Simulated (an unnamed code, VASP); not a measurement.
Ir: VASP beside the unnamed code

```
Ir
1.0
    -1.55051    1.55051    1.55051
     1.55051   -1.55051    1.55051
     1.55051    1.55051   -1.55051
Ir
1
Cartesian
  0.0000 0.0000 0.0000
```

Alike in both runs: task single point; functional LDA; k mesh 16 × 16 × 16; occupations fermi-dirac, width 0.1 eV; no spin polarisation.

```csv
,VASP,unnamed code
version,VASP 6.6.1,unnamed code
potentials or method,"VASP PAW LDA potentials, release 64 (Ir), cutoff 520 eV","plane waves (420 eV) with PAW, scalar-relativistic"
valence electrons in the cell,9,17
```

|  | VASP | unnamed code | unnamed code less VASP |
| --- | --- | --- | --- |
| pressure (GPa) | -10.8 | -12.7 | -1.87 |

LDA's correlation is that of Perdew and Zunger in VASP and of Perdew and Wang (1992) in the unnamed code. VASP's potentials hold 9 valence electrons a cell and the unnamed code's 17, so a difference there can come from the potentials and not from the codes.

Neither program's run includes spin-orbit coupling.

Run times:

- unnamed code: 0.92 s of wall time on 2 threads of an Arm Neoverse V1.

Each run was timed once on a host shared with other jobs, which can slow it. A run may also have computed things that aren't shown. The unnamed code was a development build.
